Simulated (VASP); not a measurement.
# SnS (Pnma) in VASP: relaxation of cell and atoms with PBE

Aim: the relaxation of cell and atoms of SnS with PBE.

Everything below comes from runs of VASP 6.6.1. Logs are shortened: lines on timing, memory, paths and dates and some standing lists are left out, and cuts for length are marked.

## (1) The cell of the first run

The structure is orthorhombic, space group Pnma (No. 62). The conventional cell has a = 11.320 Å, b = 4.050 Å, c = 4.242 Å, α = 90.00°, β = 90.00°, γ = 90.00°. Within 3.6 Å of Sn (site symmetry m) lie 6 S at 2.61 to 3.47 Å and 2 Sn at 3.52 Å. Within 3.5 Å of S (site symmetry m) lie 6 Sn at 2.61 to 3.47 Å.

## (2) Relaxation of cell and atoms, PBE

File INCAR:

```
PREC = Accurate
ENCUT = 500
EDIFF = 1E-7
ISMEAR = 0
SIGMA = 0.02
LREAL = F
LASPH = T
NELM = 120
ALGO = Normal
ISIF = 3
LWAVE = F
LCHARG = F
GGA = PE
IBRION = 2
NSW = 100
EDIFFG = -0.01
GGA_COMPAT = F
NELMIN = 4
KPAR = 4
```

File KPOINTS:

```
regular mesh
0
Gamma
  4 8 6
```

File POSCAR:

```
SnS
1.0
   11.3199996900      0.0000000000      0.0000000000
    0.0000000000      4.0500001900      0.0000000000
    0.0000000000      0.0000000000      4.2420001000
Sn S
4 4
Direct
    0.6220000100      0.2500000000      0.5981000000
    0.8779999900      0.7500000000      0.0981000000
    0.1220000100      0.2500000000      0.9019000000
    0.3779999900      0.7500000000      0.4019000000
    0.3507000200      0.2500000000      0.9790000100
    0.1492999800      0.7500000000      0.4790000100
    0.8507000200      0.2500000000      0.5209999900
    0.6492999800      0.7500000000      0.0209999900
```

Potentials or basis: VASP PAW PBE potentials, release 64 (Sn_d, S).

On the command line:

```sh
$ cat potpaw_PBE.64/Sn_d/POTCAR potpaw_PBE.64/S/POTCAR > POTCAR
$ mpirun -np 4 vasp_std > vasp.out
```

OUTCAR:

```text
PREC = Accurate
   ENCUT = 500
   EDIFF = 1E-7
   ISMEAR = 0
   LREAL = F
   LASPH = T
   NELM = 120
   ISIF = 3
   GGA = PE
   IBRION = 2
   NSW = 100
   EDIFFG = -0.01
   NELMIN = 4

 ion  position               nearest neighbor table
   1  0.622  0.250  0.598-   7 2.61   8 2.72   8 2.72   8 3.19   8 3.19   4 3.52   4 3.52
   2  0.878  0.750  0.098-   8 2.61   7 2.72   7 2.72   7 3.19   7 3.19   3 3.52   3 3.52
   3  0.122  0.250  0.902-   5 2.61   6 2.72   6 2.72   6 3.19   6 3.19   2 3.52   2 3.52
   4  0.378  0.750  0.402-   6 2.61   5 2.72   5 2.72   5 3.19   5 3.19   1 3.52   1 3.52
   5  0.351  0.250  0.979-   3 2.61   4 2.72   4 2.72   4 3.19   4 3.19
   6  0.149  0.750  0.479-   4 2.61   3 2.72   3 2.72   3 3.19   3 3.19
   7  0.851  0.250  0.521-   1 2.61   2 2.72   2 2.72   2 3.19   2 3.19
   8  0.649  0.750  0.021-   2 2.61   1 2.72   1 2.72   1 3.19   1 3.19

  LATTYP: Found a simple orthorhombic cell.
 ALAT       =     4.0500001900
 B/A-ratio  =     1.0474073830
 C/A-ratio  =     2.7950615207

  Lattice vectors:

 A1 = (   0.0000000000,   4.0500001900,   0.0000000000)
 A2 = (   0.0000000000,   0.0000000000,   4.2420001000)
 A3 = (  11.3199996900,   0.0000000000,   0.0000000000)

Analysis of symmetry for initial positions (statically):
=====================================================================
 Subroutine PRICEL returns:
 Original cell was already a primitive cell.

 Routine SETGRP: Setting up the symmetry group for a
 simple orthorhombic supercell.

 Subroutine GETGRP returns: Found  8 space group operations
 (whereof  2 operations were pure point group operations)
 out of a pool of  8 trial point group operations.

The static configuration has the point symmetry S_2 .
 The point group associated with its full space group is D_2h.

Analysis of symmetry for dynamics (positions and initial velocities):
=====================================================================
 Subroutine PRICEL returns:
 Original cell was already a primitive cell.

 Routine SETGRP: Setting up the symmetry group for a
 simple orthorhombic supercell.

 Subroutine GETGRP returns: Found  8 space group operations
 (whereof  2 operations were pure point group operations)
 out of a pool of  8 trial point group operations.

The dynamic configuration has the point symmetry S_2 .
 The point group associated with its full space group is D_2h.

 Subroutine INISYM returns: Found  8 space group operations
 (whereof  2 operations are pure point group operations),
 and found     1 'primitive' translations

----------------------------------------------------------------------------------------

                                     Primitive cell

  volume of cell :     194.4787

  direct lattice vectors                    reciprocal lattice vectors
    11.319999690  0.000000000  0.000000000     0.088339225  0.000000000  0.000000000
     0.000000000  4.050000190  0.000000000     0.000000000  0.246913569  0.000000000
     0.000000000  0.000000000  4.242000100     0.000000000  0.000000000  0.235737854

  length of vectors
    11.319999690  4.050000190  4.242000100     0.088339225  0.246913569  0.235737854

  position of ions in fractional coordinates (direct lattice)
     0.622000010  0.250000000  0.598100000
     0.877999990  0.750000000  0.098100000
     0.122000010  0.250000000  0.901900000
     0.377999990  0.750000000  0.401900000
     0.350700020  0.250000000  0.979000010
     0.149299980  0.750000000  0.479000010
     0.850700020  0.250000000  0.520999990
     0.649299980  0.750000000  0.020999990

  ion indices of the primitive-cell ions
   primitive index   ion index
                 1           1
                 2           2
                 3           3
                 4           4
                 5           5
                 6           6
                 7           7
                 8           8

----------------------------------------------------------------------------------------

 KPOINTS: regular mesh

Automatic generation of k-mesh.
 Grid dimensions read from file:
 generate k-points for:    4    8    6

 Generating k-lattice:

  Cartesian coordinates                     Fractional coordinates (reciprocal lattice)
     0.022084806  0.000000000  0.000000000     0.250000000  0.000000000  0.000000000
     0.000000000  0.030864196  0.000000000     0.000000000  0.125000000  0.000000000
     0.000000000  0.000000000  0.039289642     0.000000000  0.000000000  0.166666667

  Length of vectors
     0.022084806  0.030864196  0.039289642

  Shift w.r.t. Gamma in fractional coordinates (k-lattice)
     0.000000000  0.000000000  0.000000000

 Subroutine IBZKPT returns following result:
 ===========================================

 Found     60 irreducible k-points:

 Following reciprocal coordinates:
            Coordinates               Weight
  0.000000  0.000000  0.000000      1.000000
  0.250000  0.000000  0.000000      2.000000
  0.500000  0.000000  0.000000      1.000000
  0.000000  0.125000  0.000000      2.000000
  0.250000  0.125000  0.000000      4.000000
  0.500000  0.125000  0.000000      2.000000
[... 16 lines left out ...]
  0.250000  0.250000  0.166667      8.000000
  0.500000  0.250000  0.166667      4.000000
 [... further k-points ...]
   k-points           NKPTS =     60   k-points in BZ     NKDIM =     60   number of bands    NBANDS=     48
   number of dos      NEDOS =    301   number of ions     NIONS =      8
   total plane-waves  NPLWV =  80640
   dimension x,y,z NGX =    84 NGY =   30 NGZ =   32
   dimension x,y,z NGXF=   168 NGYF=   60 NGZF=   64
   ions per type =               4   4
   NGX,Y,Z   is equivalent  to a cutoff of  12.34, 12.31, 12.54 a.u.
   NGXF,Y,Z  is equivalent  to a cutoff of  24.67, 24.63, 25.08 a.u.
 SYSTEM =  unknown system
   PREC   = accura    normal or accurate (medium, high low for compatibility)
   ISTART =      0    job   : 0-new  1-cont  2-samecut
   ICHARG =      2    charge: 1-file 2-atom 10-const
   ISPIN  =      1    spin polarized calculation?
   LNONCOLLINEAR =      F non collinear calculations
   LSORBIT =      F    spin-orbit coupling
   LASPH  =      T    aspherical Exc in radial PAW
   ENCUT  =  500.0 eV  36.75 Ry    6.06 a.u.  20.64  7.38  7.73*2*pi/ulx,y,z
   NELM   =    120;   NELMIN=  4; NELMDL= -5     # of ELM steps
   EDIFF  = 0.1E-06   stopping-criterion for ELM
   LREAL  =      F    real-space projection
   EDIFFG = -.1E-01   stopping-criterion for IOM
   NSW    =    100    number of steps for IOM
   IBRION =      2    ionic relax: 0-MD 1-quasi-New 2-CG
   NFREE  =      1    steps in history (QN), initial steepest desc. (CG)
   ISIF   =      3    stress and relaxation
   ISYM   =      2    0-nonsym 1-usesym 2-fastsym
   POTIM  = 0.5000    time-step for ionic-motion
   TEBEG  =    0.0;   TEEND  =   0.0 temperature during run
   PSTRESS=    0.0 pullay stress
   NELECT =      80.0000    total number of electrons
   NUPDOWN=      -1.0000    fix difference up-down
   EMIN   =  10.00;   EMAX   =-10.00  energy-range for DOS
   EFERMI =   0.00;   METHOD = LEGACY
   ISMEAR =     0;   SIGMA  =   0.02  broadening in eV -4-tet -1-fermi 0-gaus
   EFERMI_NEDOS =   21; number of points for ismear=-14 and -15
   IALGO  =     38    algorithm
   IMIX   =      4    mixing-type and parameters
     AMIX     =   0.40;   BMIX     =  1.00
     AMIX_MAG =   1.60;   BMIX_MAG =  1.00
  volume/ion in A,a.u.               =      24.31       164.05
  Fermi-wavevector in a.u.,A,eV,Ry     =   1.217533  2.300804 20.169098  1.482387
  Thomas-Fermi vector in A             =   2.352850
   LORBIT       =      0    0 simple, 1 ext, 2 COOP (PROOUT), +10 PAW based schemes
   GGA     = PE    functional components
   LHFCALC =     F    Hartree Fock is set to
   AEXX    =    0.0000 exact exchange contribution
   IVDW    =     0    specifies the selected vdW correction
   LEPSILON=     F    determine dielectric tensor
   LRPA    =     F    only Hartree local field effects (RPA)
 conjugate gradient relaxation of ions
 non-spin polarized calculation
 Gauss-broadening in eV      SIGMA  =   0.02
  energy-cutoff  :      500.00
  volume of cell :      194.48
 maximum number of plane-waves:      4982
 NGX is ok and might be reduce to    84

--------------------------------------- Ionic step        1  -------------------------------------------

 number of electron      79.9999997 magnetization

 Free energy of the ion-electron system (eV)
  ---------------------------------------------------
  ext. energy  EPLUGINS =         0.00000000
  ---------------------------------------------------
  free energy    TOTEN  =       -35.40440179 eV

  energy without entropy =      -35.40440179  energy(sigma->0) =      -35.40440179

------------------------ aborting loop because EDIFF is reached ----------------------------------------

  FORCE on cell =-STRESS in cart. coord.  units (eV):
  Direction    XX          YY          ZZ          XY          YZ          ZX
  --------------------------------------------------------------------------------------
  -------------------------------------------------------------------------------------
  Total        2.4043708      1.2252000      1.4722109      0.0000000      0.0000000      0.0000000
  in kB       19.8079666     10.0935852     12.1285383      0.0000000      0.0000000      0.0000000
  external PRESSURE =      14.0100301 kB  Pullay stress =       0.0000000 kB
[... 107 lines left out ...]
  FREE ENERGIE OF THE ION-ELECTRON SYSTEM (eV)
  ---------------------------------------------------
  free  energy   TOTEN  =       -35.4273044503 eV

  energy  without entropy=      -35.4273044503  energy(sigma->0) =      -35.42730445

[... ionic steps 4 to 33 ...]

--------------------------------------- Ionic step       34  -------------------------------------------

 number of electron      79.9999998 magnetization

------------------------ aborting loop because EDIFF is reached ----------------------------------------
[... 79 lines left out ...]
--------------------------------------- Ionic step       36  -------------------------------------------

 number of electron      80.0000007 magnetization

 Free energy of the ion-electron system (eV)
  ---------------------------------------------------
  ext. energy  EPLUGINS =         0.00000000
  ---------------------------------------------------
  free energy    TOTEN  =       -35.45851861 eV

  energy without entropy =      -35.45851861  energy(sigma->0) =      -35.45851861

 E-fermi :   5.5246     XC(G=0):  -9.5808

 val. band max:        5.4364829007   @ k =   0.5000   0.0000   0.5000
 cond. band min:       6.4634448024   @ k =   0.0000   0.3750   0.0000
 fundamental gap:      1.0269619018
 Fermi energy:         5.5245761995

 k-point     1 :       0.0000    0.0000    0.0000
  band No.  band energies     occupation
      1     -15.6723      2.00000
      2     -15.6619      2.00000
      3     -15.6556      2.00000
      4     -15.6510      2.00000
      5     -15.6474      2.00000
      6     -15.6437      2.00000
[... 1213 lines left out ...]
     47       9.2125      0.00000
     48       9.2125      0.00000

 [... further k-points ...]

------------------------ aborting loop because EDIFF is reached ----------------------------------------

  FORCE on cell =-STRESS in cart. coord.  units (eV):
  Direction    XX          YY          ZZ          XY          YZ          ZX
  --------------------------------------------------------------------------------------
  -------------------------------------------------------------------------------------
  Total        0.0249974      0.0372401     -0.0194781      0.0000000      0.0000000      0.0000000
  in kB        0.1960290      0.2920362     -0.1527467      0.0000000      0.0000000      0.0000000
  external PRESSURE =       0.1117728 kB  Pullay stress =       0.0000000 kB
[... 23 lines left out ...]
  FREE ENERGIE OF THE ION-ELECTRON SYSTEM (eV)
  ---------------------------------------------------
  free  energy   TOTEN  =       -35.4585186070 eV

  energy  without entropy=      -35.4585186070  energy(sigma->0) =      -35.45851861

 reached required accuracy - stopping structural energy minimisation
```

Run time: 40 min. Hardware: 4 MPI ranks of Intel Xeon Platinum 8488C (Sapphire Rapids), shared host; peak memory 0.54 GiB.

Results:

```
Free energy                           : -35.4585 eV
Relaxed volume                        : 25.54 Å³/atom
Relaxed cell                          : a = 11.416 Å, b = 4.020 Å, c = 4.452 Å, α = 90.00°, β = 90.00°, γ = 90.00°
Space group after relaxing (to 0.1 Å) : Pnma (No. 62)
Energy gained by relaxing             : 6.8 meV/atom
Ionic steps                           : 36
Pressure after relaxing               : 0.0 GPa
Largest force after relaxing          : 0.007 eV/Å
Band gap on the k mesh                : 1.03 eV (least direct gap 1.32 eV)
```

Forces on the atoms (eV/Å):
```
Sn   0.005  0.000  0.005
Sn  -0.005  0.000  0.005
Sn   0.005  0.000 -0.005
Sn  -0.005  0.000 -0.005
S   -0.006  0.000 -0.001
S    0.006  0.000 -0.001
S   -0.006  0.000  0.001
S    0.006  0.000  0.001
```

Step by step:
| step | energy change (eV) | largest force (eV/Å) | pressure (GPa) | volume (Å³) |
| --- | --- | --- | --- | --- |
| 1 | 0.0000 | 0.1157 | 1.40 | 194.48 |
| 2 | -0.0208 | 0.1890 | -0.40 | 200.52 |
| 3 | -0.0229 | 0.1411 | -0.01 | 199.08 |
| 4 | -0.0280 | 0.1182 | 0.02 | 199.60 |
| 5 | -0.0383 | 0.0465 | 0.10 | 201.18 |
| 6 | -0.0341 | 0.1239 | 0.37 | 204.35 |
| 7 | -0.0406 | 0.0536 | 0.19 | 202.36 |
| 8 | -0.0444 | 0.0296 | -0.06 | 204.18 |
| 9 | -0.0445 | 0.0360 | -0.12 | 204.65 |
| 10 | -0.0458 | 0.0496 | 0.01 | 204.40 |
| 11 | -0.0463 | 0.0634 | 0.13 | 204.19 |
| 12 | -0.0472 | 0.0482 | 0.06 | 204.47 |
| 13 | -0.0478 | 0.0328 | -0.05 | 204.93 |
| 14 | -0.0483 | 0.0308 | -0.03 | 204.88 |
| 15 | -0.0495 | 0.0240 | 0.05 | 204.70 |
| 16 | -0.0496 | 0.0454 | 0.21 | 204.35 |
| 17 | -0.0499 | 0.0306 | 0.13 | 204.52 |
| 18 | -0.0504 | 0.0246 | 0.03 | 204.88 |
| 19 | -0.0506 | 0.0211 | -0.03 | 205.10 |
| 20 | -0.0505 | 0.0344 | -0.15 | 205.54 |
| 21 | -0.0506 | 0.0244 | -0.07 | 205.24 |
| 22 | -0.0509 | 0.0231 | -0.04 | 205.16 |
| 23 | -0.0513 | 0.0334 | 0.02 | 204.96 |
| 24 | -0.0514 | 0.0372 | 0.04 | 204.88 |
| 25 | -0.0517 | 0.0309 | -0.02 | 204.98 |
| 26 | -0.0519 | 0.0268 | -0.10 | 205.12 |
| 27 | -0.0523 | 0.0273 | -0.06 | 204.90 |
| 28 | -0.0530 | 0.0294 | 0.05 | 204.24 |
| 29 | -0.0525 | 0.0331 | 0.27 | 202.92 |
| 30 | -0.0531 | 0.0302 | 0.12 | 203.84 |
| 31 | -0.0534 | 0.0227 | 0.07 | 203.87 |
| 32 | -0.0535 | 0.0173 | -0.01 | 203.94 |
| 33 | -0.0535 | 0.0169 | 0.01 | 203.93 |
| 34 | -0.0536 | 0.0157 | 0.00 | 203.97 |
| 35 | -0.0538 | 0.0125 | 0.01 | 204.08 |
| 36 | -0.0541 | 0.0072 | 0.01 | 204.31 |

Final structure:
```
CELL_PARAMETERS angstrom
11.41629 0.00000 0.00000
0.00000 4.01992 0.00000
0.00000 0.00000 4.45187
ATOMIC_POSITIONS crystal
Sn 0.62127 0.25000 0.62796
Sn 0.87873 0.75000 0.12796
Sn 0.12127 0.25000 0.87204
Sn 0.37873 0.75000 0.37204
S 0.35028 0.25000 0.97859
S 0.14972 0.75000 0.47859
S 0.85028 0.25000 0.52141
S 0.64972 0.75000 0.02141
```

Levels at points of the mesh, in eV from the valence-band top:
| k point | band 36 | band 37 | band 38 | band 39 | band 40 | band 41 | band 42 | band 43 | band 44 | band 45 |
| --- | --- | --- | --- | --- | --- | --- | --- | --- | --- | --- |
| (0.00, 0.00, 0.00) | -1.89 | -1.66 | -0.99 | -0.63 | -0.36 | 1.20 | 3.07 | 3.07 | 3.08 | 3.44 |
| (0.50, 0.00, 0.00) | -1.96 | -1.84 | -1.84 | -0.45 | -0.45 | 2.73 | 2.73 | 2.84 | 2.84 | 4.06 |
| (0.00, 0.50, 0.00) | -1.84 | -0.84 | -0.84 | -0.82 | -0.82 | 1.47 | 1.47 | 1.64 | 1.64 | 2.42 |
| (0.50, 0.50, 0.00) | -2.14 | -0.94 | -0.94 | -0.94 | -0.94 | 1.73 | 1.73 | 1.73 | 1.73 | 2.80 |
| (0.00, 0.00, 0.50) | -1.57 | -0.77 | -0.77 | -0.01 | -0.01 | 1.65 | 1.65 | 2.07 | 2.07 | 2.56 |
| (0.50, 0.00, 0.50) | -1.93 | -0.59 | -0.59 | 0.00 | 0.00 | 1.64 | 1.64 | 2.08 | 2.08 | 2.59 |
| (0.00, 0.50, 0.50) | -3.04 | -2.08 | -2.08 | -1.19 | -1.19 | 2.93 | 2.93 | 3.09 | 3.09 | 4.64 |
| (0.50, 0.50, 0.50) | -3.50 | -1.41 | -1.41 | -1.41 | -1.41 | 2.84 | 2.84 | 2.84 | 2.84 | 4.49 |

Caveat: spin-orbit coupling is left out, which moves the levels of the heavy elements. Zero-point motion and thermal expansion aren't in these numbers.
